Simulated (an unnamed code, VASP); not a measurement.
# Sr: VASP beside the unnamed code

INCAR

```
SYSTEM = Sr
ALGO = Normal
EDIFF = 1E-6
ENCUT = 520
GGA = RE
ISIF = 2
ISMEAR = -1
LASPH = .True.
LCHARG = .False.
LREAL = .False.
LWAVE = .False.
NBANDS = 28
NELM = 100
PREC = Accurate
SIGMA = 0.1
```

Contents of KPOINTS:

```
k-points
0
Gamma
  10 10 3
  0 0 0
```

File POSCAR:

```
Sr
1.0
    4.3926927815      0.0000000000      0.0000000000
   -2.1963463907      3.8041835398      0.0000000000
    0.0000000000      0.0000000000     14.3794954109
Sr
4
Direct
    1.0000000000      1.0000000000      1.0000000000
    0.0000000000      0.0000000000      0.5000000000
    0.3333333333      0.6666666667      0.2500000000
    0.6666666667      0.3333333333      0.7500000000
```

Input for the unnamed code:

```yaml
crystal:
  lattice:
    - [4.3926927815, 0.0, 0.0]
    - [-2.1963463907, 3.8041835398, 0.0]
    - [0.0, 0.0, 14.3794954109]
  atoms:
    - { symbol: Sr, position: [1.0, 1.0, 1.0] }
    - { symbol: Sr, position: [0.0, 0.0, 0.5] }
    - { symbol: Sr, position: [0.3333333333, 0.6666666667, 0.25] }
    - { symbol: Sr, position: [0.6666666667, 0.3333333333, 0.75] }
hamiltonian:
  xc: revpbe
  pseudopotentials:
    kind: paw
    paw:
      Sr: "pseudopotentials/Sr.paw"
basis:
  ecutwfc: 420
  fft_grid_basis: typed
kpoints:
  mp_grid: { grid: [10, 10, 3], shift: [0, 0, 0] }
magnetization:
  spin_polarized: false
scf:
  occupations: { method: fermi_dirac, width: 0.1 }
  lower_state_search: "off"
output:
  stress: true
```

Alike in both runs: task single point; functional revPBE; k mesh 10 × 10 × 3; occupations fermi-dirac, width 0.1 eV; no spin polarisation.

|  | VASP | unnamed code |
| --- | --- | --- |
| version | VASP 6.6.1 | unnamed code |
| potentials or method | VASP PAW PBE potentials, release 64 (Sr_sv) | plane waves (420 eV) with PAW, scalar-relativistic |
| plane-wave cutoff (eV) | 520 | 420 |
| valence electrons in the cell | 40 | 40 |

|  | VASP | unnamed code | unnamed code less VASP |
| --- | --- | --- | --- |
| pressure (GPa) | -0.4 | -0.4 | 0.00 |

VASP's potentials were made for PBE, not for revPBE. The functional is the same, so the differences come from potentials, cutoffs and numerics.

Run times:

|  | VASP | unnamed code |
| --- | --- | --- |
| wall time | not given | 5.2 s |
| run on | 1 core | 2 threads |
| processor | virtual AMD Turin | Arm Neoverse V1 |
| launch command | `mpirun -np 1 vasp_std > vasp.out` | not recorded |

Each run was timed once on a host shared with other jobs, which can slow it. A run may also have computed things that aren't shown. The unnamed code was a development build. These times show the scale of the cost.
